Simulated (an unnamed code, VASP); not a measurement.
Ga: VASP beside the unnamed code

INCAR

```
SYSTEM = Ga
PREC     = Accurate       ! precision mode
ENCUT    = 520            ! plane-wave cutoff, eV
EDIFF    = 1E-6           ! SCF threshold, eV
ISMEAR   = -1             ! smearing method
SIGMA    = 0.1            ! smearing width, eV
LREAL    = .FALSE.        ! projectors in reciprocal space
LASPH    = .TRUE.         ! aspherical terms in the spheres
NELM     = 60             ! most SCF steps
ALGO     = Normal         ! electronic algorithm
ISIF     = 2              ! what is computed and relaxed
LWAVE    = .FALSE.        ! write WAVECAR
LCHARG   = .FALSE.        ! write CHGCAR
NBANDS   = 12             ! bands
```

The input KPOINTS:

```
regular mesh
0
G
  15 15 15
  0 0 0
```

File POSCAR:

```
Ga
1.0
    0.0000000000      2.0482379200      2.0482379200
    2.0482379200      0.0000000000      2.0482379200
    2.0482379200      2.0482379200      0.0000000000
Ga
1
Direct
    0.0000000000      0.0000000000      0.0000000000
```

Input for the unnamed code:

```yaml
crystal:
  lattice:
    - [0.0, 2.04823792, 2.04823792]
    - [2.04823792, 0.0, 2.04823792]
    - [2.04823792, 2.04823792, 0.0]
  atoms:
    - { symbol: Ga, position: [0.0, 0.0, 0.0] }
hamiltonian:
  xc: lda
  pseudopotentials:
    kind: paw
    paw:
      Ga: "pseudopotentials/Ga.paw"
basis:
  ecutwfc: 420
  fft_grid_basis: typed
kpoints:
  mp_grid: { grid: [15, 15, 15], shift: [0, 0, 0] }
magnetization:
  spin_polarized: false
scf:
  occupations: { method: fermi_dirac, width: 0.1 }
  lower_state_search: "off"
output:
  stress: true
```

Alike in both runs: task single point; functional LDA; k mesh 15 × 15 × 15; occupations fermi-dirac, width 0.1 eV; no spin polarisation.

```csv
,VASP,unnamed code
version,VASP 6.6.1,unnamed code
potentials or method,"VASP PAW LDA potentials, release 64 (Ga_d), cutoff 520 eV","plane waves (420 eV) with PAW, scalar-relativistic"
valence electrons in the cell,13,13
```

```tsv
	VASP	unnamed code	unnamed code less VASP
pressure (GPa)	-0.5	-0.4	+0.05
```

LDA's correlation is that of Perdew and Zunger in VASP and of Perdew and Wang (1992) in the unnamed code.

How long it took:

|  | VASP | unnamed code |
| --- | --- | --- |
| wall time | not given | 1.1 s |
| run on | 1 core | 2 threads |
| processor | Intel Xeon 6975P-C (Granite Rapids) | Intel Xeon Platinum 8375C (Ice Lake) |
| launch command | `mpirun -np 1 vasp_std > vasp.out` | not recorded |

Each run was timed once on a shared host, so it is rough. A time includes anything else that the run computed. The unnamed code was a development build. These times show the scale of the cost.
